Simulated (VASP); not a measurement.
# Si: single point with PBE+D3(BJ)

The system is Si, a slab with vacuum.

```
Si
1.0
     7.66719    0.00000    0.00000
     0.00000    7.66719    0.00000
     0.00000    0.00000   23.77690
Si
24
Cartesian
  3.8336 1.9168 8.5000
  3.8336 5.7504 8.5000
  0.0000 1.9168 8.5000
  0.0000 5.7504 8.5000
  3.8336 3.8336 9.8554
  3.8336 0.0000 9.8554
  0.0000 3.8336 9.8554
  0.0000 0.0000 9.8554
  5.7504 3.8336 11.2108
  5.7504 0.0000 11.2108
  1.9168 3.8336 11.2108
  1.9168 0.0000 11.2108
  5.7504 5.7504 12.5607
  5.7504 1.9168 12.5607
  1.9168 5.7504 12.5607
  1.9168 1.9168 12.5607
  0.0000 5.7504 13.9238
  0.0000 1.9168 13.9238
  3.8336 5.7504 13.9238
  3.8336 1.9168 13.9238
  0.0000 0.0000 15.2645
  0.0000 3.8336 15.2645
  3.8336 0.0000 15.2645
  3.8336 3.8336 15.2645
```

```json
{
  "Program": "VASP 6.6.1",
  "Task": "single point",
  "Functional": "PBE",
  "Dispersion": "D3(BJ)",
  "Potentials or basis": "VASP PAW PBE potentials, release 64 (Si)",
  "Cutoff": "520 eV",
  "k mesh": "4 × 4 × 1",
  "Occupations": "gaussian, width 0.05 eV",
  "Spin": "no spin polarisation"
}
```

```yaml
Largest_force: 0.129 eV/Å
Band_gap_on_the_k_mesh: zero (bands 48 and 49 overlap by 0.46 eV)
Dispersion_energy_per_atom: -0.258 eV
```

Forces in eV/Å, atoms in the order of the input:
```
Si   0.000  0.000  0.094
Si   0.000  0.000  0.094
Si   0.000  0.000  0.094
Si   0.000  0.000  0.094
Si   0.000  0.000 -0.129
Si   0.000  0.000 -0.129
Si   0.000  0.000 -0.129
Si   0.000  0.000 -0.129
Si   0.000  0.000  0.039
Si   0.000  0.000  0.039
Si   0.000  0.000  0.039
Si   0.000  0.000  0.039
Si   0.000  0.000  0.005
Si   0.000  0.000  0.005
Si   0.000  0.000  0.005
Si   0.000  0.000  0.005
Si   0.000  0.000  0.003
Si   0.000  0.000  0.003
Si   0.000  0.000  0.003
Si   0.000  0.000  0.003
Si   0.000  0.000 -0.011
Si   0.000  0.000 -0.011
Si   0.000  0.000 -0.011
Si   0.000  0.000 -0.011
```

Levels at points of the mesh, in eV from the Fermi level:
| k point | band 46 | band 47 | band 48 | band 49 | band 50 | band 51 |
| --- | --- | --- | --- | --- | --- | --- |
| (0.00, 0.00, 0.00) | -0.56 | -0.55 | -0.54 | -0.26 | 0.41 | 0.46 |
| (0.50, 0.00, 0.00) | -0.34 | -0.01 | -0.01 | 0.67 | 0.67 | 0.68 |
| (0.00, 0.50, 0.00) | -0.24 | -0.21 | -0.21 | -0.08 | -0.08 | -0.05 |
| (0.50, 0.50, 0.00) | -0.07 | -0.07 | -0.07 | 0.57 | 0.57 | 0.57 |

Wall time 45 min on 1 thread of Intel(R) Xeon(R) Platinum 8259CL CPU @ 2.50GHz (Skylake/Cascade Lake), with other jobs on the host, peak memory 1.4 GiB.
